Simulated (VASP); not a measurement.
**Os: relaxation of cell and atoms with r2SCAN**

Crystal: Os.

```xyz
1
Lattice="0.0000 1.9160 1.9160 1.9160 0.0000 1.9160 1.9160 1.9160 0.0000" Properties=species:S:1:pos:R:3 pbc="T T T"
Os    0.0000    0.0000    0.0000
```

This isn't the form of Os at room conditions, which is hcp.

```
Program                : VASP 6.6.1
Task                   : relaxation of cell and atoms
Functional             : r2SCAN
Potentials or basis    : VASP PAW PBE potentials, release 64 (Os)
Cutoff                 : 600 eV
k mesh                 : 18 × 18 × 18
Occupations            : gaussian, width 0.1 eV
Spin                   : no spin polarisation
Dipole correction      : no
Further INCAR settings : ALGO = Normal; EDIFF = 1e-06; IBRION = 2; EDIFFG = -0.01; NSW = 100; ISIF = 3
```

```yaml
Relaxed_volume: 14.10 Å³/atom
Relaxed_cell: a = 2.712 Å, b = 2.712 Å, c = 2.712 Å, α = 60.00°, β = 60.00°, γ = 60.00°
Space_group_after_relaxing_to_0.1_Å: Fm-3m (No. 225)
Energy_gained_by_relaxing: 0.1 meV/atom
Ionic_steps: 3
Pressure_after_relaxing: 0.0 GPa
Band_gap_on_the_k_mesh: zero (bands 4 and 5 overlap by 3.91 eV)
```

Step by step:
```csv
step,energy change (eV),largest force (eV/Å),pressure (GPa),volume (Å³)
1,0.0000,0.0000,1.08,14.07
2,0.0023,0.0000,-4.67,14.26
3,-0.0001,0.0000,0.04,14.10
```

Final structure:
```
Os
1.0
     0.00000    1.91759    1.91759
     1.91759    0.00000    1.91759
     1.91759    1.91759    0.00000
Os
1
Direct
  0.00000 0.00000 0.00000
```

Levels at points of the mesh, in eV from the Fermi level:
| k point | band 1 | band 2 | band 3 | band 4 | band 5 | band 6 | band 7 | band 8 |
| --- | --- | --- | --- | --- | --- | --- | --- | --- |
| (0.00, 0.00, 0.00) | -11.19 | -3.03 | -3.03 | -3.03 | 0.08 | 0.08 | 14.99 | 21.11 |
| (0.50, 0.00, 0.00) | -7.93 | -3.21 | -3.21 | -0.20 | 2.57 | 2.57 | 9.44 | 14.56 |
| (0.50, 0.50, 0.00) | -7.80 | -7.08 | 2.45 | 2.51 | 3.29 | 3.29 | 12.90 | 12.90 |

It took 96 s on 1 thread of Intel(R) Xeon(R) 6975P-C (Granite Rapids), on a shared host, peak memory 0.17 GiB.

Caveat: the PAW data sets were made with another functional, which shifts forces and pressure a little; spin-orbit coupling is left out, which moves the levels of the heavy elements.
